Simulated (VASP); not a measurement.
# W in VASP: single point with PBEsol

Aim: the single point of W with PBEsol.

All numbers are computed with VASP 6.6.1; they aren't measurements. Logs are shortened: lines on timing, memory, paths and dates and some standing lists are left out, and cuts for length are marked.

## 1. The cell of the first run

The cell holds a slab with vacuum, 4 atoms: a = 2.741 Å, b = 2.741 Å, c = 18.713 Å, α = 90.00°, β = 90.00°, γ = 109.47°.

## 2. Single point, PBEsol

The input, INCAR:

```
ALGO = Normal
DIPOL = 0.5 0.5 0.500
EDIFF = 1E-6
ENCUT = 400
GGA = PS
GGA_COMPAT = F
IDIPOL = 3
ISIF = 2
ISMEAR = -1
LASPH = T
LCHARG = F
LDIPOL = T
LREAL = F
LWAVE = F
NBANDS = 36
NELM = 120
NELMDL = -8
PREC = Accurate
SIGMA = 0.1
```

The input, KPOINTS:

```
k-points
0
Gamma
  8 8 1
```

The input, POSCAR:

```
W
1.0
    2.7407019351      0.0000000000      0.0000000000
   -0.9135673117      2.5839585647      0.0000000000
    0.0000000000      0.0000000000     18.7133212781
W
4
Direct
    0.0000000000      0.0000000000      0.3206272105
    0.5000000000      0.5000000000      0.4402090702
    0.0000000000      1.0000000000      0.5597909298
    0.5000000000      0.5000000000      0.6793727895
```

Potentials or basis: VASP PAW PBE potentials, release 64 (W_sv).

The run is started by

```bash
$ cat potpaw_PBE.64/W_sv/POTCAR > POTCAR
$ mpirun -np 1 vasp_std > vasp.out
```

OUTCAR:

```text
EDIFF = 1E-6
   ENCUT = 400
   GGA = PS
   ISIF = 2
   ISMEAR = -1
   LASPH = T
   LREAL = F
   NELM = 120
   NELMDL = -8
   PREC = Accurate

 ion  position               nearest neighbor table
   1  0.000  0.000  0.321-   2 2.74   2 2.74   2 3.16   2 3.16
   2  0.500  0.500  0.440-   3 2.74   3 2.74   1 2.74   1 2.74   3 3.16   3 3.16   1 3.16   1 3.16

   3  0.000  0.000  0.560-   2 2.74   2 2.74   4 2.74   4 2.74   2 3.16   2 3.16   4 3.16   4 3.16

   4  0.500  0.500  0.679-   3 2.74   3 2.74   3 3.16   3 3.16

  LATTYP: Found a base centered orthorhombic cell.
 ALAT       =     3.1646900000
 B/A-ratio  =     1.4142135624
 C/A-ratio  =     5.9131609346

  Lattice vectors:

 A1 = (   2.7407019351,   0.0000000000,   0.0000000000)
 A2 = (  -0.9135673117,   2.5839585647,   0.0000000000)
 A3 = (   0.0000000000,   0.0000000000,  18.7133212781)

Analysis of symmetry for initial positions (statically):
=====================================================================
 Subroutine PRICEL returns:
 Original cell was already a primitive cell.

 Routine SETGRP: Setting up the symmetry group for a
 base centered orthorhombic supercell.

 Subroutine GETGRP returns: Found  8 space group operations
 (whereof  4 operations were pure point group operations)
 out of a pool of  8 trial point group operations.

The static configuration has the point symmetry C_2v.
 The point group associated with its full space group is D_2h.

Analysis of symmetry for dynamics (positions and initial velocities):
=====================================================================
 Subroutine PRICEL returns:
 Original cell was already a primitive cell.

 Routine SETGRP: Setting up the symmetry group for a
 base centered orthorhombic supercell.

 Subroutine GETGRP returns: Found  8 space group operations
 (whereof  4 operations were pure point group operations)
 out of a pool of  8 trial point group operations.

The dynamic configuration has the point symmetry C_2v.
 The point group associated with its full space group is D_2h.

 Subroutine INISYM returns: Found  8 space group operations
 (whereof  4 operations are pure point group operations),
 and found     1 'primitive' translations

----------------------------------------------------------------------------------------

                                     Primitive cell

  volume of cell :     132.5251

  direct lattice vectors                    reciprocal lattice vectors
     2.740701935  0.000000000  0.000000000     0.364870031  0.129001037  0.000000000
    -0.913567312  2.583958565  0.000000000     0.000000000  0.387003110  0.000000000
     0.000000000  0.000000000 18.713321278     0.000000000  0.000000000  0.053437868

  length of vectors
     2.740701935  2.740701935 18.713321278     0.387003110  0.387003110  0.053437868

  position of ions in fractional coordinates (direct lattice)
     0.000000000  0.000000000  0.320627210
     0.500000000  0.500000000  0.440209070
     0.000000000  0.000000000  0.559790930
     0.500000000  0.500000000  0.679372790

  ion indices of the primitive-cell ions
   primitive index   ion index
                 1           1
                 2           2
                 3           3
                 4           4

----------------------------------------------------------------------------------------

 KPOINTS: k-points

Automatic generation of k-mesh.
 Grid dimensions read from file:
 generate k-points for:    8    8    1

 Generating k-lattice:

  Cartesian coordinates                     Fractional coordinates (reciprocal lattice)
     0.045608754  0.016125130  0.000000000     0.125000000  0.000000000  0.000000000
     0.000000000  0.048375389  0.000000000     0.000000000  0.125000000  0.000000000
     0.000000000  0.000000000  0.053437868     0.000000000  0.000000000  1.000000000

  Length of vectors
     0.048375389  0.048375389  0.053437868

  Shift w.r.t. Gamma in fractional coordinates (k-lattice)
     0.000000000  0.000000000  0.000000000

 Subroutine IBZKPT returns following result:
 ===========================================

 Found     21 irreducible k-points:

 Following reciprocal coordinates:
            Coordinates               Weight
  0.000000  0.000000  0.000000      1.000000
  0.125000  0.000000  0.000000      4.000000
  0.250000  0.000000  0.000000      4.000000
  0.375000  0.000000  0.000000      4.000000
  0.500000  0.000000  0.000000      2.000000
  0.125000  0.125000  0.000000      2.000000
[... 13 lines left out ...]
 -0.375000  0.375000  0.000000      2.000000
  0.500000  0.500000  0.000000      1.000000
   k-points           NKPTS =     21   k-points in BZ     NKDIM =     21   number of bands    NBANDS=     36
   number of dos      NEDOS =    301   number of ions     NIONS =      4
   total plane-waves  NPLWV =  40824
   dimension x,y,z NGX =    18 NGY =   18 NGZ =  126
   dimension x,y,z NGXF=    36 NGYF=   36 NGZF=  252
   ions per type =               4
   NGX,Y,Z   is equivalent  to a cutoff of  10.92, 10.92, 11.19 a.u.
   NGXF,Y,Z  is equivalent  to a cutoff of  21.84, 21.84, 22.39 a.u.
 SYSTEM =  unknown system
   PREC   = accura    normal or accurate (medium, high low for compatibility)
   ISTART =      0    job   : 0-new  1-cont  2-samecut
   ICHARG =      2    charge: 1-file 2-atom 10-const
   ISPIN  =      1    spin polarized calculation?
   LNONCOLLINEAR =      F non collinear calculations
   LSORBIT =      F    spin-orbit coupling
   LASPH  =      T    aspherical Exc in radial PAW
   ENCUT  =  400.0 eV  29.40 Ry    5.42 a.u.   4.47  4.47 30.52*2*pi/ulx,y,z
   NELM   =    120;   NELMIN=  2; NELMDL= -8     # of ELM steps
   EDIFF  = 0.1E-05   stopping-criterion for ELM
   LREAL  =      F    real-space projection
   EDIFFG = 0.1E-04   stopping-criterion for IOM
   NSW    =      0    number of steps for IOM
   IBRION =     -1    ionic relax: 0-MD 1-quasi-New 2-CG
   NFREE  =      0    steps in history (QN), initial steepest desc. (CG)
   ISIF   =      2    stress and relaxation
   ISYM   =      2    0-nonsym 1-usesym 2-fastsym
   POTIM  = 0.5000    time-step for ionic-motion
   TEBEG  =    0.0;   TEEND  =   0.0 temperature during run
   PSTRESS=    0.0 pullay stress
   NELECT =      56.0000    total number of electrons
   NUPDOWN=      -1.0000    fix difference up-down
   EMIN   =  10.00;   EMAX   =-10.00  energy-range for DOS
   EFERMI =   0.00;   METHOD = LEGACY
   ISMEAR =    -1;   SIGMA  =   0.10  broadening in eV -4-tet -1-fermi 0-gaus
   EFERMI_NEDOS =   21; number of points for ismear=-14 and -15
   IALGO  =     38    algorithm
   IMIX   =      4    mixing-type and parameters
     AMIX     =   0.40;   BMIX     =  1.00
     AMIX_MAG =   1.60;   BMIX_MAG =  1.00
  volume/ion in A,a.u.               =      33.13       223.58
  Fermi-wavevector in a.u.,A,eV,Ry     =   1.228489  2.321508 20.533727  1.509186
  Thomas-Fermi vector in A             =   2.363413
   LORBIT       =      0    0 simple, 1 ext, 2 COOP (PROOUT), +10 PAW based schemes
   GGA     = PS    functional components
   LHFCALC =     F    Hartree Fock is set to
   AEXX    =    0.0000 exact exchange contribution
   IVDW    =     0    specifies the selected vdW correction
   LEPSILON=     F    determine dielectric tensor
   LRPA    =     F    only Hartree local field effects (RPA)
 non-spin polarized calculation
  energy-cutoff  :      400.00
  volume of cell :      132.53
 maximum number of plane-waves:      2459
 NGX is ok and might be reduce to    18

 dipolmoment           0.000000      0.000000      0.000000 electrons x Angstroem

 number of electron      55.9999999 magnetization

 dipolmoment           0.000000      0.000000     -0.000000 electrons x Angstroem

 Free energy of the ion-electron system (eV)
  ---------------------------------------------------
  ext. energy  EPLUGINS =         0.00000000
  ---------------------------------------------------
  free energy    TOTEN  =       -52.03394323 eV

  energy without entropy =      -51.94437811  energy(sigma->0) =      -51.98916067

 E-fermi :   2.8518     XC(G=0):  -7.7215

 val. band max:        2.6821129494   @ k =   0.1250   0.0000   0.0000
 cond. band min:       2.8781000360   @ k =   0.3750   0.1250   0.0000
 fundamental gap:      0.1959870866
 Fermi energy:         2.8517515133

 k-point     1 :       0.0000    0.0000    0.0000
  band No.  band energies     occupation
      1     -71.2864      2.00000
      2     -71.2256      2.00000
      3     -71.1427      2.00000
      4     -71.1358      2.00000
      5     -36.0134      2.00000
      6     -35.7094      2.00000
[... 28 lines left out ...]
     35       5.1463      0.00000
     36       5.1738      0.00000

 k-point     2 :       0.1250    0.0000    0.0000
  band No.  band energies     occupation
      1     -71.2730      2.00000
      2     -71.2160      2.00000
      3     -71.1340      2.00000
      4     -71.1283      2.00000
      5     -35.9665      2.00000
      6     -35.7130      2.00000
[... 28 lines left out ...]
     35       5.1238      0.00000
     36       5.1300      0.00000

 k-point     3 :       0.2500    0.0000    0.0000
  band No.  band energies     occupation
      1     -71.2391      2.00000
      2     -71.1939      2.00000
      3     -71.1133      2.00000
      4     -71.1105      2.00000
      5     -35.8565      2.00000
      6     -35.7921      2.00000
[... 28 lines left out ...]
     35       5.3303      0.00000
     36       5.5608      0.00000
[... 625 lines left out ...]
 k-point    20 :      -0.3750    0.3750    0.0000
  band No.  band energies     occupation
      1     -71.1756      2.00000
      2     -71.1265      2.00000
      3     -71.0471      2.00000
      4     -71.0433      2.00000
      5     -35.9525      2.00000
      6     -35.8115      2.00000
[... 28 lines left out ...]
     35       6.5665      0.00000
     36       6.9872      0.00000

 k-point    21 :       0.5000    0.5000    0.0000
  band No.  band energies     occupation
      1     -71.1565      2.00000
      2     -71.1096      2.00000
      3     -71.0306      2.00000
      4     -71.0273      2.00000
      5     -36.1187      2.00000
      6     -35.9488      2.00000
[... 28 lines left out ...]
     35       8.3208      0.00000
     36       8.5140      0.00000

------------------------ aborting loop because EDIFF is reached ----------------------------------------

 vacuum level on the upper side and lower side of the slab       (xc-potential included)        -0.347        -0.347

  FORCE on cell =-STRESS in cart. coord.  units (eV):
  Direction    XX          YY          ZZ          XY          YZ          ZX
  --------------------------------------------------------------------------------------
  -------------------------------------------------------------------------------------
  Total       -6.1747024     -6.5648297     -3.9026561     -0.5517234      0.0000000      0.0000000
  in kB      -74.6497547    -79.3662427    -47.1815976     -6.6701213      0.0000000      0.0000000
  external PRESSURE =     -67.0658650 kB  Pullay stress =       0.0000000 kB

 VOLUME and BASIS-vectors are now :
 -----------------------------------------------------------------------------
  energy-cutoff  :      400.00
  volume of cell :      132.53
      direct lattice vectors                 reciprocal lattice vectors
     2.740701935  0.000000000  0.000000000     0.364870031  0.129001037  0.000000000
    -0.913567312  2.583958565  0.000000000     0.000000000  0.387003110  0.000000000
     0.000000000  0.000000000 18.713321278     0.000000000  0.000000000  0.053437868

 POSITION                                       TOTAL-FORCE (eV/Angst)
 -----------------------------------------------------------------------------------
      0.00000      0.00000      6.00000         0.000000      0.000000      0.788802
      0.91357      1.29198      8.23777        -0.000000      0.000000     -0.648704
      0.00000      0.00000     10.47555         0.000000      0.000000      0.648704
      0.91357      1.29198     12.71332         0.000000      0.000000     -0.788802
 -----------------------------------------------------------------------------------
    total drift:                                0.000000      0.000000     -0.000000

  FREE ENERGIE OF THE ION-ELECTRON SYSTEM (eV)
  ---------------------------------------------------
  free  energy   TOTEN  =       -52.0339432344 eV

  energy  without entropy=      -51.9443781137  energy(sigma->0) =      -51.98916067

 vacuum level on the upper side and lower side of the slab         7.574         7.574
```

Wall time 2.1 min (1 thread of Intel Xeon 8481C, shared host); peak memory 0.21 GiB.

Results:

```yaml
Free_energy: -52.0339 eV
Largest_force: 0.789 eV/Å
Band_gap_on_the_k_mesh: zero (bands 28 and 29 overlap by 1.81 eV)
```

Forces on the atoms (eV/Å):
```
W    0.000  0.000  0.789
W    0.000  0.000 -0.649
W    0.000  0.000  0.649
W    0.000  0.000 -0.789
```

Caveat: the PAW data sets were made with another functional, which shifts forces and pressure a little; spin-orbit coupling is left out, which moves the levels of the heavy elements.

The gap in the log of VASP goes by the Fermi energy; the results here count the filled bands.